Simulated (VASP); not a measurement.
**FeO: single point with PBE**

Crystal: FeO.

```
Fe O
1.0
     1.51882    0.87689    2.51958
    -1.51882    0.87689    2.51958
     0.00000   -3.50757    5.03915
Fe O
2 2
Direct
  0.00000 0.00000 0.00000
  0.00000 0.00000 0.50000
  0.50000 0.50000 0.25000
  0.50000 0.50000 0.75000
```

| Item | Value |
| --- | --- |
| Program | VASP 6.6.1 |
| Task | single point |
| Functional | PBE |
| Potentials or basis | VASP PAW PBE potentials, release 64 (Fe, O) |
| Cutoff | 520 eV |
| k mesh | 9 × 9 × 5 |
| Occupations | fermi-dirac, width 0.05 eV |
| Spin | no spin polarisation |
| Dipole correction | no |
| Further INCAR settings | ALGO = Normal; EDIFF = 1e-06; NBANDS = 22 |

```json
{
 "Pressure": "-26.0 GPa",
 "Band gap on the k mesh": "zero (band 14 reaches 5.46 eV, above the bottom of band 15 at 5.08 eV)"
}
```

Stress tensor (GPa, compression positive):
```
-26.02   0.00   0.00
  0.00 -26.03   0.01
  0.00   0.01 -25.90
```

Levels at points of the mesh, in eV from the Fermi level:
| k point | band 10 | band 11 | band 12 | band 13 | band 14 | band 15 | band 16 | band 17 | band 18 | band 19 |
| --- | --- | --- | --- | --- | --- | --- | --- | --- | --- | --- |
| (0.00, 0.00, 0.00) | -1.24 | -1.24 | -0.78 | -0.78 | -0.33 | -0.26 | -0.04 | 0.99 | 1.71 | 1.74 |

Run time: 60 s on 1 thread of Intel(R) Xeon(R) Platinum 8488C (Sapphire Rapids) (shared host), peak memory 0.23 GiB.

Caveat: the run has no spin polarisation; semilocal functionals often make such compounds metallic where correlation or magnetic order opens a gap, which also shifts bond lengths. With open d or f shells a metallic result of PBE can be an artefact of self-interaction; +U or a hybrid may open a gap.
